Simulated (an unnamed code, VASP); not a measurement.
Al2Ru: VASP beside the unnamed code

```
Al Ru
1.0
     0.00000    3.98951    4.39145
     2.35336    0.00000    4.39145
     2.35336    3.98951    0.00000
Al Ru
4 2
Direct
  0.07905 0.42095 0.07905
  0.42095 0.07905 0.42095
  0.17095 0.82905 0.17095
  0.82905 0.17095 0.82905
  0.75000 0.75000 0.75000
  0.50000 0.50000 0.50000
```

Alike in both runs: functional r2SCAN; k mesh 10 × 10 × 10; occupations gaussian, width 0.01 eV; no spin polarisation.

The unnamed code relaxed the structure, and its values are those at the end. VASP's run is a single point on that final structure, the one shown.

```csv
,VASP,unnamed code
version,VASP 6.6.1,unnamed code
potentials or method,"VASP PAW PBE potentials, release 64 (Al, Ru_pv)","scalar-relativistic, plane waves, PAW"
plane-wave cutoff (eV),520,500
valence electrons in the cell,40,44
```

```tsv
	VASP	unnamed code	unnamed code less VASP
gap on the k mesh at the Fermi level (eV)	0.18	0.18	-0.006
least direct gap on the mesh (eV)	1.37	1.37	+0.003
pressure (GPa)	-0.1	0.0	+0.11
```

VASP's potentials were made for PBE, not for r2SCAN. VASP's potentials hold 40 valence electrons a cell and the unnamed code's 44, so a difference there can come from the potentials and not from the codes.

How long it took:

- unnamed code: 39 s of wall time on 4 threads of an Arm Neoverse V2, started by `dft run input.yaml --threads 4 --pin off --max-ram 10240MiB --backend cpu --events-out ev --progress --plain --runs-dir out`.

Each run was timed once on a shared host, so it is rough. The unnamed code's time covers its whole relaxation, of 3 steps. The unnamed code was a development build. These times show the scale of the cost.
